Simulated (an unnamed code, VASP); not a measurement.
# Na in VASP and in the unnamed code

```
Na
1.0
     3.41376    0.00000    0.00000
     0.00000    3.41376    0.00000
     0.00000    0.00000    3.41376
Na
1
Cartesian
  0.0000 0.0000 0.0000
```

Alike in both runs: functional r2SCAN; k mesh 16 × 16 × 16; occupations gaussian, width 0.1 eV; no spin polarisation.

The unnamed code relaxed the structure, and its values are those at the end. VASP's run is a single point on that final structure, the one shown.

```csv
,VASP,unnamed code
version,VASP 6.6.1,unnamed code
potentials or method,"VASP PAW PBE potentials, release 64 (Na_pv)","scalar-relativistic, plane waves, PAW"
plane-wave cutoff (eV),520,500
valence electrons in the cell,7,9
```

|  | VASP | unnamed code | unnamed code less VASP |
| --- | --- | --- | --- |
| gap on the k mesh at the Fermi level (eV) | none | none | - |
| pressure (GPa) | 0.1 | 0.0 | -0.06 |

VASP's potentials were made for PBE, not for r2SCAN. A gap of «none» marks a metal or a gap that the smearing closes. The functional is the same, so the differences come from potentials, cutoffs and numerics. VASP's potentials hold 7 valence electrons a cell and the unnamed code's 9, so a difference there can come from the potentials and not from the codes.
